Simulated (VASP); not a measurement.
# Cs2PdI6 (I4/mmm) in VASP: single point with LDA+U

Aim: the single point of Cs2PdI6 with LDA+U.

All numbers are computed with VASP 6.6.1; they aren't measurements. Logs are shortened: lines on timing, memory, paths and dates and some standing lists are left out, and cuts for length are marked.

## (1) The cell of the first run

Symmetry: I4/mmm, No. 139, tetragonal system. Conventional cell: a = 8.987 Å, b = 8.987 Å, c = 9.240 Å, α = 90.00°, β = 90.00°, γ = 90.00°. Cs (site symmetry -4m2) has 12 I at 3.97 to 4.59 Å and 2 Cs at 4.62 Å and 4 Pd at 5.05 Å within 5.2 Å. Within 3.5 Å of Pd (site symmetry 4/mmm) lie 6 I at 2.62 to 3.23 Å. Within 3.5 Å of I (site symmetry m2m) lie 1 Pd at 2.62 Å. I (site symmetry 4mm) has 1 I at 2.77 Å and 1 Pd at 3.23 Å within 3.7 Å.

## (2) Single point, LDA+U, collinear spin, zero start

INCAR

```
  PREC = Accurate
  ENCUT = 520
  EDIFF = 1E-6
  ISMEAR = 0
  SIGMA = 0.05
  LREAL = F
  LASPH = T
  NELM = 150
  ALGO = Normal
  ISIF = 2
  LWAVE = F
  LCHARG = T
  ISPIN = 2
  MAGMOM = 0 0 0 0 0 0 0 0 0
  LORBIT = 11
  LMAXMIX = 4
  LDAU = T
  LDAUTYPE = 2
  LDAUL = -1 2 -1
  LDAUU = 0 2 0
  LDAUJ = 0 0 0
  LDAUPRINT = 1
  LELF = T
  LVHAR = T
  NBANDS = 49
```

KPOINTS

```
regular mesh
0
Gamma
  3 3 3
```

POSCAR

```
Cs2PdI6
1.0
   -4.4935000000      4.4935000000      4.6200000000
    4.4935000000     -4.4935000000      4.6200000000
    4.4935000000      4.4935000000     -4.6200000000
Cs Pd I
2 1 6
Direct
    0.7500000000      0.2500000000      0.5000000000
    0.2500000000      0.7500000000      0.5000000000
    0.0000000000      0.0000000000      0.0000000000
    0.7937900000      0.7937900000      0.5875800000
    0.7937900000      0.2062100000      0.0000000000
    0.2062100000      0.2062100000      0.4124200000
    0.2062100000      0.7937900000      0.0000000000
    0.6500600000      0.6500600000      0.0000000000
    0.3499400000      0.3499400000      0.0000000000
```

Potentials or basis: VASP PAW LDA potentials, release 64 (Cs_sv, Pd, I).

Run with:

```bash
> cat potpaw_LDA.64/Cs_sv/POTCAR potpaw_LDA.64/Pd/POTCAR potpaw_LDA.64/I/POTCAR > POTCAR
> mpirun -np 1 vasp_std > vasp.out
```

OUTCAR:

```text
PREC = Accurate
   ENCUT = 520
   EDIFF = 1E-6
   ISMEAR = 0
   LREAL = F
   LASPH = T
   NELM = 150
   ISIF = 2
   ISPIN = 2
   LORBIT = 11

 ion  position               nearest neighbor table
   1  0.750  0.250  0.500-
   2  0.250  0.750  0.500-
   3  0.000  0.000  0.000-   4 2.62   5 2.62   6 2.62   7 2.62   8 3.23   9 3.23
   4  0.794  0.794  0.588-   3 2.62
   5  0.794  0.206  0.000-   3 2.62
   6  0.206  0.206  0.412-   3 2.62
   7  0.206  0.794  0.000-   3 2.62
   8  0.650  0.650  0.000-   9 2.77   3 3.23
   9  0.350  0.350  0.000-   8 2.77   3 3.23

  LATTYP: Found a body centered tetragonal cell.
 ALAT       =     8.9870000000
 C/A-ratio  =     1.0281517748

  Lattice vectors:

 A1 = (  -4.4935000000,   4.4935000000,   4.6200000000)
 A2 = (   4.4935000000,  -4.4935000000,   4.6200000000)
 A3 = (   4.4935000000,   4.4935000000,  -4.6200000000)

Analysis of symmetry for initial positions (statically):
=====================================================================
 Subroutine PRICEL returns:
 Original cell was already a primitive cell.

 Routine SETGRP: Setting up the symmetry group for a
 body centered tetragonal supercell.

 Subroutine GETGRP returns: Found 16 space group operations
 (whereof 16 operations were pure point group operations)
 out of a pool of 16 trial point group operations.

The static configuration has the point symmetry D_4h.

Analysis of symmetry for dynamics (positions and initial velocities):
=====================================================================
 Subroutine PRICEL returns:
 Original cell was already a primitive cell.

 Routine SETGRP: Setting up the symmetry group for a
 body centered tetragonal supercell.

 Subroutine GETGRP returns: Found 16 space group operations
 (whereof 16 operations were pure point group operations)
 out of a pool of 16 trial point group operations.

The dynamic configuration has the point symmetry D_4h.

Analysis of structural, dynamic, and magnetic symmetry:
=====================================================================
 Subroutine PRICEL returns:
 Original cell was already a primitive cell.

 Routine SETGRP: Setting up the symmetry group for a
 body centered tetragonal supercell.

 Subroutine GETGRP returns: Found 16 space group operations
[... 180 lines left out ...]
  ext. energy  EPLUGINS =         0.00000000
  ---------------------------------------------------
  free energy    TOTEN  =       -26.65414936 eV

  energy without entropy =      -26.65414936  energy(sigma->0) =      -26.65414936

 E-fermi :   2.2368     XC(G=0):  -8.4442

 val. band max:        1.9853615118   @ k =   0.0000   0.0000   0.0000
 cond. band min:       2.7847674337   @ k =  -0.3333   0.3333   0.3333
 fundamental gap:      0.7994059219
 Fermi energy:         2.2367790861

 spin component 1

 k-point     1 :       0.0000    0.0000    0.0000
  band No.  band energies     occupation
      1     -18.5578      1.00000
      2     -18.5354      1.00000
      3     -11.0087      1.00000
      4      -9.9132      1.00000
      5      -9.5164      1.00000
      6      -9.5164      1.00000
[... 289 lines left out ...]
     46       8.3686      0.00000
     47       8.3686      0.00000
 Fermi energy:         2.2367790861

 spin component 2

 k-point     1 :       0.0000    0.0000    0.0000
  band No.  band energies     occupation
      1     -18.5578      1.00000
      2     -18.5354      1.00000
      3     -11.0087      1.00000
      4      -9.9132      1.00000
      5      -9.5164      1.00000
      6      -9.5164      1.00000
[... 289 lines left out ...]
     46       8.3686      0.00000
     47       8.3686      0.00000
 [bands above 47 left out]

------------------------ aborting loop because EDIFF is reached ----------------------------------------

  FORCE on cell =-STRESS in cart. coord.  units (eV):
  Direction    XX          YY          ZZ          XY          YZ          ZX
  --------------------------------------------------------------------------------------
  -------------------------------------------------------------------------------------
  Total       -4.2268091     -4.2268091     -3.1688799      0.0000000     -0.0000000      0.0000000
  in kB      -18.1489607    -18.1489607    -13.6064522      0.0000000     -0.0000000      0.0000000
  external PRESSURE =     -16.6347912 kB  Pullay stress =       0.0000000 kB

 VOLUME and BASIS-vectors are now :
 -----------------------------------------------------------------------------
  energy-cutoff  :      520.00
  volume of cell :      373.14
      direct lattice vectors                 reciprocal lattice vectors
    -4.493500000  4.493500000  4.620000000     0.000000000  0.111271837  0.108225108
     4.493500000 -4.493500000  4.620000000     0.111271837  0.000000000  0.108225108
     4.493500000  4.493500000 -4.620000000     0.111271837  0.111271837  0.000000000

 POSITION                                       TOTAL-FORCE (eV/Angst)
 -----------------------------------------------------------------------------------
      0.00000      4.49350      2.31000        -0.000000      0.000000      0.000000
      4.49350      0.00000      2.31000        -0.000000      0.000000      0.000000
      0.00000      0.00000      0.00000        -0.000000      0.000000      0.000000
      2.64029      2.64029      4.62000         0.148920      0.148920      0.000000
     -2.64029      2.64029      4.62000        -0.148920      0.148920      0.000000
      1.85321      1.85321      0.00000        -0.148920     -0.148920     -0.000000
      2.64029     -2.64029      4.62000         0.148920     -0.148920      0.000000
      0.00000      0.00000      6.00655        -0.000000     -0.000000      0.369004
      0.00000      0.00000      3.23345        -0.000000      0.000000     -0.369004
 -----------------------------------------------------------------------------------
    total drift:                               -0.000000     -0.000000      0.000000

  FREE ENERGIE OF THE ION-ELECTRON SYSTEM (eV)
  ---------------------------------------------------
  free  energy   TOTEN  =       -26.6541493577 eV

  energy  without entropy=      -26.6541493577  energy(sigma->0) =      -26.65414936

 total charge

# of ion       s       p       d       tot
------------------------------------------
    1        1.828   4.679   0.028   6.534
    2        1.828   4.679   0.028   6.534
    3        0.431   0.448   8.678   9.558
    4        1.513   2.759   0.020   4.292
    5        1.513   2.759   0.020   4.292
    6        1.513   2.759   0.020   4.292
    7        1.513   2.759   0.020   4.292
    8        1.539   2.656   0.027   4.222
    9        1.539   2.656   0.027   4.222
--------------------------------------------------
tot         13.216  26.152   8.868  48.236

 magnetization (x)

# of ion       s       p       d       tot
------------------------------------------
    1        0.000   0.000  -0.000   0.000
    2        0.000   0.000  -0.000   0.000
    3       -0.000  -0.000   0.000  -0.000
    4       -0.000   0.000   0.000   0.000
    5       -0.000   0.000   0.000   0.000
    6       -0.000   0.000   0.000   0.000
    7       -0.000   0.000   0.000   0.000
    8       -0.000  -0.000  -0.000  -0.000
    9       -0.000  -0.000  -0.000  -0.000
--------------------------------------------------
tot          0.000   0.000   0.000   0.000
```

OSZICAR:

```text
N       E                     dE             d eps       ncg     rms          rms(c)
DAV:   1     0.438608459783E+03    0.43861E+03   -0.26824E+04  1176   0.117E+03
DAV:   2     0.133517309937E+02   -0.42526E+03   -0.41223E+03  1487   0.203E+02
DAV:   3    -0.262852452371E+02   -0.39637E+02   -0.39436E+02  1408   0.671E+01
DAV:   4    -0.271255844482E+02   -0.84034E+00   -0.83955E+00  1487   0.110E+01
DAV:   5    -0.271428896754E+02   -0.17305E-01   -0.17303E-01  1472   0.162E+00    0.110E+01
DAV:   6    -0.267536489217E+02    0.38924E+00   -0.84503E-01  1367   0.629E+00    0.649E+00
DAV:   7    -0.266804880660E+02    0.73161E-01   -0.57371E-01  1344   0.474E+00    0.326E+00
DAV:   8    -0.266567931703E+02    0.23695E-01   -0.17063E-01  1350   0.264E+00    0.107E+00
DAV:   9    -0.266549000302E+02    0.18931E-02   -0.26742E-02  1376   0.597E-01    0.779E-01
DAV:  10    -0.266542572075E+02    0.64282E-03   -0.10378E-02  1364   0.490E-01    0.266E-01
DAV:  11    -0.266541282509E+02    0.12896E-03   -0.22181E-03  1360   0.320E-01    0.661E-02
DAV:  12    -0.266541446577E+02   -0.16407E-04   -0.13489E-04  1414   0.580E-02    0.392E-02
DAV:  13    -0.266541482457E+02   -0.35880E-05   -0.15844E-05  1528   0.173E-02    0.161E-02
DAV:  14    -0.266541495736E+02   -0.13278E-05   -0.56644E-06  1311   0.945E-03    0.829E-03
DAV:  15    -0.266541493577E+02    0.21585E-06   -0.80274E-07   896   0.453E-03
   1 F= -.26654149E+02 E0= -.26654149E+02  d E =-.218637E-13  mag=    -0.0000
```

Wall time 10 min (1 thread of Intel Xeon 8481C, shared host); peak memory 0.51 GiB.

What came out:

- Free energy: -26.6541 eV
- Pressure: -1.7 GPa
- Largest force: 0.369 eV/Å
- Band gap on the k mesh: 0.80 eV (least direct gap 0.95 eV)
- Net moment: 0.00 μB per cell
- Valence electrons inside the program's atomic spheres: Cs 6.53; Pd 9.56; I 4.29, 4.22 (each value once)

Forces on the atoms (eV/Å):
```
Cs   0.000  0.000  0.000
Cs   0.000  0.000  0.000
Pd   0.000  0.000  0.000
I    0.149  0.149  0.000
I   -0.149  0.149  0.000
I   -0.149 -0.149  0.000
I    0.149 -0.149  0.000
I    0.000  0.000  0.369
I    0.000  0.000 -0.369
```

Eigenvalues of the final occupation matrices:
| site | spin | trace | eigenvalues |
| --- | --- | --- | --- |
| site 3 d | 1 | 4.36 | 0.68 0.86 0.94 0.94 0.94 |
| site 3 d | 2 | 4.36 | 0.68 0.86 0.94 0.94 0.94 |

Caveat: spin-orbit coupling is left out, which moves the levels of the heavy elements. A k mesh can miss the band edges.
